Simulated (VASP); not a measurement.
Write the native input for VASP 6.6.1 that does the following.

```yaml
Task: single point
Functional: PBE
Potentials_or_basis: VASP PAW PBE potentials, release 64 (Ti_sv, P, W_sv)
Cutoff: 400 eV
k_mesh: 1 × 1 × 1, shifted
Occupations: fermi-dirac, width 0.1491 eV
Spin: no spin polarisation
Dipole_correction: no
Further_INCAR_settings: ALGO = Normal; EDIFF = 1e-06; NBANDS = 88; ISYM = 0
```

The structure of TiP4W3 lies in POSCAR:

```
TiP4W3
1.0
    6.4402430000     -0.2009890000      0.1779060000
   -0.2009890000      6.6150230000      0.0195660000
    0.1779060000      0.0195660000      6.4856700000
Ti P W
2 8 6
Direct
    0.8633247690      0.0276015646      0.6766736962
    0.9289043233      0.9771954159      0.1000919785
    0.2163791964      0.2957676648      0.1545503938
    0.1244202171      0.8530955209      0.4315446561
    0.4858649568      0.9601589112      0.4751216512
    0.5775377323     -0.0007646677      0.9485344666
    0.6509507919      0.7196955791      0.1414770386
    0.7617578923      0.2545798150      0.3014221494
    0.7015896793      0.3353735020      0.7571490792
    0.2520707630      0.4360573903      0.7459769307
    0.2677935564      0.6954670172      0.0918554925
    0.4841830986      0.4612280365      0.4063379009
    0.6000089084      0.6671934622      0.7618875934
    0.9515356567      0.5452146329      0.4886979183
    0.2431552717      0.0263628015      0.8193292911
    0.9226948857      0.4732065606      0.9899949094
```

One way to write it, as run:

INCAR

```
SYSTEM = TiP4W3
PREC = Accurate
ENCUT = 400
EDIFF = 1E-6
ISMEAR = -1
SIGMA = 0.1491
LREAL = .False.
LASPH = .True.
NELM = 120
ALGO = Normal
ISIF = 2
LWAVE = .False.
LCHARG = .False.
GGA = PE
ISYM = 0
NBANDS = 88
GGA_COMPAT = .False.
```

KPOINTS

```
Automatic mesh
0
Gamma
  1 1 1
  0.25 0.25 0.25
```

Potentials or basis: VASP PAW PBE potentials, release 64 (Ti_sv, P, W_sv).

Command:

```sh
$ cat potpaw_PBE.64/Ti_sv/POTCAR potpaw_PBE.64/P/POTCAR potpaw_PBE.64/W_sv/POTCAR > POTCAR
$ mpirun -np 1 vasp_std > vasp.out
```

It gave:

| Property | Result |
| --- | --- |
| Pressure | -10.0 GPa |
| Largest force | 2.815 eV/Å |

Caveat: the k points lie up to 0.98 Å⁻¹ apart, too coarse for converged energies, forces and pressures; the atoms stand as in a frame of molecular dynamics.

Run time: 74 s on 1 thread of Intel Xeon 8481C (shared host), peak memory 0.26 GiB.
